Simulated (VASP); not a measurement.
# MnO (Fm-3m) in VASP: further runs, part 2 of 2

VASP 6.6.1. The steps go on from the part before.

## (3) Single point, HF, collinear spin, ferromagnetic start

This run uses another cell than the first one, of 11.22 Å³/atom.

Contents of POSCAR:

```
MnO
1.0
    0.0000000000      2.2386359976      2.2386359976
    2.2386359976      0.0000000000      2.2386359976
    2.2386359976      2.2386359976      0.0000000000
Mn O
1 1
Direct
    0.0000000000      0.0000000000      0.0000000000
    0.5000000000      0.5000000000      0.5000000000
```

Contents of INCAR.step1:

```
PREC     = Accurate       # precision mode
ENCUT    = 520            # plane-wave cutoff, eV
EDIFF    = 1E-5           # SCF threshold, eV
ISMEAR   = -1             # smearing method
SIGMA    = 0.05           # smearing width, eV
LREAL    = False          # projectors in reciprocal space
LASPH    = True           # aspherical terms in the spheres
NELM     = 150            # most SCF steps
ALGO     = Normal         # electronic algorithm
ISIF     = 2              # what is computed and relaxed
LWAVE    = True           # write WAVECAR
LCHARG   = False          # write CHGCAR
ISPIN    = 2              # spin polarisation
MAGMOM   = 4 0            # initial moments
LORBIT   = 11             # projections on sites
LMAXMIX  = 4              # l up to which the mixer works
NBANDS   = 20             # bands
GGA      = PE             # functional
```

Contents of INCAR.step2:

```
PREC     = Accurate       # precision mode
ENCUT    = 520            # plane-wave cutoff, eV
EDIFF    = 1E-7           # SCF threshold, eV
ISMEAR   = -1             # smearing method
SIGMA    = 0.05           # smearing width, eV
LREAL    = False          # projectors in reciprocal space
LASPH    = True           # aspherical terms in the spheres
NELM     = 150            # most SCF steps
ALGO     = Normal         # electronic algorithm
ISIF     = 2              # what is computed and relaxed
LWAVE    = False          # write WAVECAR
LCHARG   = False          # write CHGCAR
ISPIN    = 2              # spin polarisation
MAGMOM   = 4 0            # initial moments
LORBIT   = 11             # projections on sites
LMAXMIX  = 4              # l up to which the mixer works
GGA      = PE             # functional
LHFCALC  = True           # exact exchange
AEXX     = 1.0            # exact-exchange fraction
ALDAC    = 0.0          
AGGAC    = 0.0          
PRECFOCK = Normal       
NBANDS   = 20             # bands
ISTART   = 1
```

Contents of KPOINTS:

```
regular mesh
0
Gamma
  5 5 5
```

Potentials or basis: VASP PAW PBE potentials, release 64 (Mn_pv, O).

The run is started by

```sh
cat potpaw_PBE.64/Mn_pv/POTCAR potpaw_PBE.64/O/POTCAR > POTCAR
cp INCAR.step1 INCAR
mpirun -np 1 vasp_std > vasp.out
cp INCAR.step2 INCAR
mpirun -np 1 vasp_std > vasp.out
```

OUTCAR:

```text
PREC = Accurate
   ENCUT = 520
   EDIFF = 1E-7
   ISMEAR = -1
   LREAL = False
   LASPH = True
   NELM = 150
   ISIF = 2
   ISPIN = 2
   LORBIT = 11
   GGA = PE
   LHFCALC = True
   AEXX = 1.0
   PRECFOCK = Normal
   ISTART = 1

 ion  position               nearest neighbor table
   1  0.000  0.000  0.000-   2 2.24   2 2.24   2 2.24   2 2.24   2 2.24   2 2.24
   2  0.500  0.500  0.500-   1 2.24   1 2.24   1 2.24   1 2.24   1 2.24   1 2.24

  LATTYP: Found a face centered cubic cell.
 ALAT       =     4.4772719952

  Lattice vectors:

 A1 = (   0.0000000000,   2.2386359976,   2.2386359976)
 A2 = (   2.2386359976,   0.0000000000,   2.2386359976)
 A3 = (   2.2386359976,   2.2386359976,   0.0000000000)

Analysis of symmetry for initial positions (statically):
=====================================================================
 Subroutine PRICEL returns:
 Original cell was already a primitive cell.

 Routine SETGRP: Setting up the symmetry group for a
 face centered cubic supercell.

 Subroutine GETGRP returns: Found 48 space group operations
 (whereof 48 operations were pure point group operations)
 out of a pool of 48 trial point group operations.

The static configuration has the point symmetry O_h .

Analysis of symmetry for dynamics (positions and initial velocities):
=====================================================================
 Subroutine PRICEL returns:
 Original cell was already a primitive cell.

 Routine SETGRP: Setting up the symmetry group for a
 face centered cubic supercell.

 Subroutine GETGRP returns: Found 48 space group operations
 (whereof 48 operations were pure point group operations)
 out of a pool of 48 trial point group operations.

The dynamic configuration has the point symmetry O_h .

Analysis of structural, dynamic, and magnetic symmetry:
=====================================================================
 Subroutine PRICEL returns:
 Original cell was already a primitive cell.

 Routine SETGRP: Setting up the symmetry group for a
 face centered cubic supercell.

 Subroutine GETGRP returns: Found 48 space group operations
 (whereof 48 operations were pure point group operations)
 out of a pool of 48 trial point group operations.

The overall configuration has the point symmetry O_h .

 Subroutine INISYM returns: Found 48 space group operations
 (whereof 48 operations are pure point group operations),
 and found     1 'primitive' translations

----------------------------------------------------------------------------------------

                                     Primitive cell

  volume of cell :      22.4378

  direct lattice vectors                    reciprocal lattice vectors
     0.000000000  2.238635998  2.238635998    -0.223350290  0.223350290  0.223350290
     2.238635998  0.000000000  2.238635998     0.223350290 -0.223350290  0.223350290
     2.238635998  2.238635998  0.000000000     0.223350290  0.223350290 -0.223350290

  length of vectors
     3.165909389  3.165909389  3.165909389     0.386854051  0.386854051  0.386854051

  position of ions in fractional coordinates (direct lattice)
     0.000000000  0.000000000  0.000000000
     0.500000000  0.500000000  0.500000000

  ion indices of the primitive-cell ions
   primitive index   ion index
[... 59 lines left out ...]
   EDIFF  = 0.1E-06   stopping-criterion for ELM
   LREAL  =      F    real-space projection
   EDIFFG = 0.1E-05   stopping-criterion for IOM
   NSW    =      0    number of steps for IOM
   IBRION =     -1    ionic relax: 0-MD 1-quasi-New 2-CG
   NFREE  =      0    steps in history (QN), initial steepest desc. (CG)
   ISIF   =      2    stress and relaxation
   ISYM   =      3    0-nonsym 1-usesym 2-fastsym
   POTIM  = 0.5000    time-step for ionic-motion
   TEBEG  =    0.0;   TEEND  =   0.0 temperature during run
   PSTRESS=    0.0 pullay stress
   NELECT =      19.0000    total number of electrons
   NUPDOWN=      -1.0000    fix difference up-down
   EMIN   =  10.00;   EMAX   =-10.00  energy-range for DOS
   EFERMI =   0.00;   METHOD = LEGACY
   ISMEAR =    -1;   SIGMA  =   0.05  broadening in eV -4-tet -1-fermi 0-gaus
   EFERMI_NEDOS =   21; number of points for ismear=-14 and -15
   IALGO  =     38    algorithm
   IMIX   =      1    mixing-type and parameters
     AMIX     =   0.40;   BMIX     =  1.00
     AMIX_MAG =   1.60;   BMIX_MAG =  1.00
  volume/ion in A,a.u.               =      11.22        75.71
  Fermi-wavevector in a.u.,A,eV,Ry     =   1.548814  2.926834 32.637986  2.398824
  Thomas-Fermi vector in A             =   2.653710
   LORBIT       =     11    0 simple, 1 ext, 2 COOP (PROOUT), +10 PAW based schemes
   GGA     = PE    functional components
   LHFCALC =     T    Hartree Fock is set to
   PRECFOCK=normal    Normal, Fast or Accurate (Low or Medium for compatibility)
   ENCUT4O =  -1.0   cutoff for four orbital integrals eV
   NKREDX  =     1    reduce k-point grid by
   NKREDY  =     1    reduce k-point grid by
   NKREDZ  =     1    reduce k-point grid by
   AEXX    =    1.0000 exact exchange contribution
   HFSCREEN=    0.0000 screening length (either q_TF or 0.3 A-1)
   HFSCREENC=   0.0000 screening length for correlation (either q_TF or 0.3 A-1)
   ENCUTFOCK=  -1.0 apply spherical cutoff to Coloumb kernel
   IVDW    =     0    specifies the selected vdW correction
   LEPSILON=     F    determine dielectric tensor
   LRPA    =     F    only Hartree local field effects (RPA)
 spin polarized calculation
  energy-cutoff  :      520.00
  volume of cell :       22.44
 maximum number of plane-waves:       614
  NGX = 18; NGY = 18; NGZ = 18

 number of electron      18.9999989 magnetization       5.0000166

 Free energy of the ion-electron system (eV)
  ---------------------------------------------------
  ext. energy  EPLUGINS =         0.00000000
  ---------------------------------------------------
  free energy    TOTEN  =       -52.53147896 eV

  energy without entropy =      -52.53147896  energy(sigma->0) =      -52.53147896

 E-fermi :   1.9855     XC(G=0):   0.0000

 val. band max:        0.8622549531   @ k =   0.4000   0.0000   0.0000
 cond. band min:      12.0044761200   @ k =   0.0000   0.0000   0.0000
 fundamental gap:     11.1422211669
 Fermi energy:         1.9854899027

 spin component 1

 k-point     1 :       0.0000    0.0000    0.0000
  band No.  band energies     occupation
      1     -61.8321      1.00000
      2     -61.8321      1.00000
      3     -61.8321      1.00000
      4     -23.6996      1.00000
      5      -4.9998      1.00000
      6      -4.9998      1.00000
[... 206 lines left out ...]
      6      -6.3443      1.00000
[... 12 lines left out ...]
     19      40.7537      0.00000
     20      41.4267      0.00000
 Fermi energy:         1.9854899027

 spin component 2

 k-point     1 :       0.0000    0.0000    0.0000
  band No.  band energies     occupation
      1     -48.4469      1.00000
      2     -48.4469      1.00000
      3     -48.4469      1.00000
      4     -22.9351      1.00000
      5      -0.4931      1.00000
      6      -0.4931      1.00000
[... 219 lines left out ...]
     19      41.6041      0.00000
     20      43.3533      0.00000

------------------------ aborting loop because EDIFF is reached ----------------------------------------

  FORCE on cell =-STRESS in cart. coord.  units (eV):
  Direction    XX          YY          ZZ          XY          YZ          ZX
  --------------------------------------------------------------------------------------
  -------------------------------------------------------------------------------------
  Total        0.7372514      0.7372514      0.7372514      0.0000000      0.0000000      0.0000000
  in kB       52.6436229     52.6436229     52.6436229      0.0000000      0.0000000      0.0000000
  external PRESSURE =      52.6436229 kB  Pullay stress =       0.0000000 kB

 VOLUME and BASIS-vectors are now :
 -----------------------------------------------------------------------------
  energy-cutoff  :      520.00
  volume of cell :       22.44
      direct lattice vectors                 reciprocal lattice vectors
     0.000000000  2.238635998  2.238635998    -0.223350290  0.223350290  0.223350290
     2.238635998  0.000000000  2.238635998     0.223350290 -0.223350290  0.223350290
     2.238635998  2.238635998  0.000000000     0.223350290  0.223350290 -0.223350290

 POSITION                                       TOTAL-FORCE (eV/Angst)
 -----------------------------------------------------------------------------------
      0.00000      0.00000      0.00000        -0.000000      0.000000      0.000000
      2.23864      2.23864      2.23864         0.000000     -0.000000     -0.000000
 -----------------------------------------------------------------------------------
    total drift:                                0.000000      0.000000     -0.000000

  FREE ENERGIE OF THE ION-ELECTRON SYSTEM (eV)
  ---------------------------------------------------
  free  energy   TOTEN  =       -52.5314789555 eV

  energy  without entropy=      -52.5314789555  energy(sigma->0) =      -52.53147896

 total charge

# of ion       s       p       d       tot
------------------------------------------
    1        0.168   6.156   4.945  11.268
    2        1.561   3.599   0.000   5.160
--------------------------------------------------
tot          1.729   9.755   4.945  16.428

 magnetization (x)

# of ion       s       p       d       tot
------------------------------------------
    1        0.012   0.008   4.707   4.726
    2        0.018   0.111   0.000   0.129
--------------------------------------------------
tot          0.030   0.119   4.707   4.855
```

Run time: 20 min. Hardware: 1 thread of Intel Xeon 6975P-C (Granite Rapids), shared host; peak memory 0.15 GiB.

Results:

```
Free energy                                           : -52.5315 eV
Pressure                                              : 5.3 GPa
Band gap on the k mesh                                : 11.14 eV (least direct gap 12.50 eV)
Net moment                                            : 5.00 μB per cell
Site moments                                          : Mn +4.73; O +0.13 μB
Valence electrons inside the program's atomic spheres : Mn 11.27; O 5.16
```

Levels at points of the mesh, in eV from the valence-band top:
Spin up:
| k point | band 9 | band 10 | band 11 | band 12 | band 13 | band 14 | band 15 | band 16 |
| --- | --- | --- | --- | --- | --- | --- | --- | --- |
| (0.00, 0.00, 0.00) | -5.81 | -2.31 | -2.31 | -2.31 | 11.14 | 26.26 | 28.74 | 28.74 |
Spin down:
| k point | band 5 | band 6 | band 7 | band 8 | band 9 | band 10 |
| --- | --- | --- | --- | --- | --- | --- |
| (0.00, 0.00, 0.00) | -1.36 | -1.36 | -1.36 | 12.65 | 17.41 | 17.41 |

Caveat: the k points lie up to 0.49 Å⁻¹ apart; the PAW data sets were made with another functional, which shifts forces and pressure a little; an odd mesh through Γ misses points on the zone boundary, where band edges can lie; a cell with one magnetic atom can't hold antiferromagnetic order, which such compounds often take.
